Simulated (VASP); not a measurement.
Crystal: P.

```
P
1.0
     3.42518    0.00000    0.00000
    -1.71259    2.96629    0.00000
     0.00000    0.00000    3.84964
P
3
Direct
  0.00000 0.50000 0.66667
  0.50000 0.50000 0.33333
  0.50000 0.00000 0.00000
```

* Program: VASP 6.6.1
* Task: relaxation of cell and atoms
* Functional: PBE
* Potentials or basis: VASP PAW PBE potentials, release 64 (P)
* Cutoff: 500 eV
* k mesh: 6 × 6 × 4
* Occupations: gaussian, width 0.1 eV
* Spin: no spin polarisation

At the start: pressure 31.7 GPa; volume 13.04 Å³/atom.

**Question.** Where does the relaxation end?

**Answer.** Over 12 steps the energy falls by 523.1 meV/atom and the volume is 15.85 Å³/atom (+21.6 %); space group P6_222 (No. 180, to 0.05 Å).

The path:
```tsv
step	energy change (eV)	largest force (eV/Å)	pressure (GPa)	volume (Å³)
1	0.0000	0.0000	31.73	39.11
2	-1.2093	0.0000	-2.88	55.51
3	-1.2228	0.0000	-0.90	53.29
4	-1.2227	0.0000	-1.22	53.61
5	-1.3070	0.0000	-2.08	53.02
6	-1.4324	0.0000	-2.69	52.09
7	-1.5346	0.0000	-3.73	49.96
8	-1.5324	0.0000	-3.69	50.41
9	-1.5637	0.0000	0.52	47.06
10	-1.5666	0.0000	-0.57	47.73
11	-1.5690	0.0000	0.23	47.48
12	-1.5693	0.0000	0.02	47.54
```

Final structure:
```
P
1.0
     3.34383    0.00000    0.00000
    -1.67191    2.89584    0.00000
     0.00000    0.00000    4.90992
P
3
Direct
  0.00000 0.50000 0.66667
  0.50000 0.50000 0.33333
  0.50000 0.00000 0.00000
```

Caveat: the k points lie up to 0.36 Å⁻¹ apart in the final cell; the volume moved by over 15 % at a fixed basis, so the end points are rough.

The PBE cell relaxation behind this (3 atoms in its input) took 3.9 min of wall time on one MPI rank of Intel Xeon 8259CL. The command was `mpirun -np 1 vasp_std > vasp.out`. The host was shared with other jobs, which can slow a run.
